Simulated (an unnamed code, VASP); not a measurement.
# Two plane-wave programs on Si2Mo

```
Si Mo
1.0
     4.58398    0.00000    0.00000
    -2.29199    3.96984    0.00000
     0.00000    0.00000    6.57684
Si Mo
6 3
Direct
  0.16386 0.83614 0.89035
  0.32772 0.16386 0.22368
  0.83614 0.67228 0.55702
  0.83614 0.16386 0.89035
  0.67228 0.83614 0.22368
  0.16386 0.32772 0.55702
  0.50000 0.00000 0.50000
  0.00000 0.50000 0.16667
  0.50000 0.50000 0.83333
```

Change from the starting cell: all Si atoms moved +0.375 Å, as atom 1 along Cartesian [0 0 1].

Alike in both runs: task single point; functional r2SCAN; k mesh 12 × 12 × 6; occupations gaussian, width 0.03 eV; no spin polarisation.

|  | VASP | unnamed code |
| --- | --- | --- |
| version | VASP 6.6.1 | unnamed code |
| potentials or method | VASP PAW PBE potentials, release 64 (Si, Mo_sv) | scalar-relativistic, plane waves, PAW |
| plane-wave cutoff (eV) | 550 | 500 |
| valence electrons in the cell | 66 | 66 |

```csv
,VASP,unnamed code,unnamed code less VASP
gap on the k mesh at the Fermi level (eV),0.34,0.34,+0.002
least direct gap on the mesh (eV),0.68,0.68,0.000
pressure (GPa),12.7,12.2,-0.49
"traceless stress, the component that is largest in VASP (GPa)",14.70,14.59,-0.109
rms of the force components (eV/Å),2.536,2.515,-0.0216
```

VASP's potentials were made for PBE, not for r2SCAN. Atom by atom the forces differ by 0.022 eV/Å (rms over components).

Cost of the runs:

|  | VASP | unnamed code |
| --- | --- | --- |
| wall time | not given | 86 s |
| run on | 1 core | 2 threads |
| processor | AMD EPYC 9755 | Intel Xeon at 2.5 GHz (Skylake/Cascade Lake) |
| launch command | `mpirun -np 1 vasp_std > vasp.out` | `dft run input.yaml --threads 2 --pin off --max-ram 5120MiB --backend cpu --events-out ev --progress --plain --runs-dir out` |

Each run was timed once on a host shared with other jobs, which can slow it. A time includes anything else that the run computed. The unnamed code was a development build.
